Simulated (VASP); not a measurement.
## Ni: single point with PBE+D4

Ni:

```
CELL_PARAMETERS angstrom
0.00000 1.74163 1.74163
1.74163 0.00000 1.74163
1.74163 1.74163 0.00000
ATOMIC_POSITIONS crystal
Ni 0.00000 0.00000 0.00000
```

```json
{"Program": "VASP 6.6.1", "Task": "single point", "Functional": "PBE", "Dispersion": "D4", "Potentials or basis": "VASP PAW PBE potentials, release 64 (Ni)", "Cutoff": "600 eV", "k mesh": "20 × 20 × 20", "Occupations": "gaussian, width 0.1 eV", "Spin": "collinear spin, ferromagnetic start", "Starting moments": "[0.81] μB"}
```

```yaml
Pressure: -0.3 GPa
Net_moment: 0.62 μB per cell
Site_moments: Ni +0.63 μB
Valence_electrons_inside_the_program's_atomic_spheres: Ni 9.36
Dispersion_energy_per_atom: -0.467 eV
```

Levels at points of the mesh, in eV from the Fermi level:
Spin up:
```tsv
k point	band 1	band 2	band 3	band 4	band 5	band 6	band 7	band 8	band 9	band 10
(0.00, 0.00, 0.00)	-9.22	-2.51	-2.51	-2.51	-1.28	-1.28	23.97	28.06	28.06	28.06
(0.50, 0.00, 0.00)	-5.00	-2.49	-2.49	-0.60	-0.60	-0.35	5.87	22.45	25.19	25.19
(0.50, 0.50, 0.00)	-4.83	-4.35	-0.54	-0.46	-0.46	2.47	9.48	15.10	15.10	20.10
```
Spin down:
| k point | band 3 | band 4 | band 5 | band 6 | band 7 | band 8 |
| --- | --- | --- | --- | --- | --- | --- |
| (0.00, 0.00, 0.00) | -1.76 | -1.76 | -0.70 | -0.70 | 23.81 | 28.04 |
| (0.50, 0.00, 0.00) | -1.88 | -0.41 | 0.16 | 0.16 | 6.30 | 22.31 |
| (0.50, 0.50, 0.00) | 0.06 | 0.40 | 0.40 | 2.43 | 9.73 | 15.11 |

Run time: 65 s on 1 thread of Intel(R) Xeon(R) Processor (Emerald Rapids), with other jobs on the host, peak memory 0.19 GiB.
